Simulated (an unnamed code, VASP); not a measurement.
**Two plane-wave programs on MoSe**

```
Mo Se
1.0
     3.28439    0.00000    0.00000
    -1.64219    2.84436    0.00000
     0.00000    0.00000    7.15097
Mo Se
2 2
Direct
  0.00000 0.00000 0.00000
  0.00000 0.00000 0.50000
  0.33333 0.66667 0.25000
  0.66667 0.33333 0.75000
```

Alike in both runs: task single point; functional PBE; k mesh 12 × 12 × 6; occupations gaussian, width 0.1 eV; collinear spin.

```csv
,VASP,unnamed code
version,VASP 6.6.1,unnamed code
potentials or method,"VASP PAW PBE potentials, release 64 (Mo_sv, Se)","scalar-relativistic, plane waves, PAW"
plane-wave cutoff (eV),520,420
valence electrons in the cell,40,60
```

|  | VASP | unnamed code | unnamed code less VASP |
| --- | --- | --- | --- |
| gap on the k mesh at the Fermi level (eV) | none | none | - |
| pressure (GPa) | 0.3 | 0.0 | -0.31 |
| net moment per atom (μB) | 0.00 | 0.00 | 0.000 |

A gap of «none» marks a metal or a gap that the smearing closes. With one functional, cell and mesh, what is left measures potentials, basis and numerics. VASP's potentials hold 40 valence electrons a cell and the unnamed code's 60, so a difference there can come from the potentials and not from the codes. The unnamed code's warnings: seeded moment not kept.

Run times:

|  | VASP | unnamed code |
| --- | --- | --- |
| wall time | not given | 25 s |
| run on | 1 core | 1 thread |
| processor | Intel Xeon (Emerald Rapids) | Intel Xeon 6975P-C (Granite Rapids) |
| launch command | `mpirun -np 1 vasp_std > vasp.out` | `dft run input.yaml --threads 1 --pin off --max-ram 2560MiB --backend cpu --events-out ev --progress --plain --runs-dir out` |

Each time is that of a single run on a host shared with other jobs, which can slow it. A time includes anything else that the run computed. The unnamed code was a development build. These times show the scale of the cost.
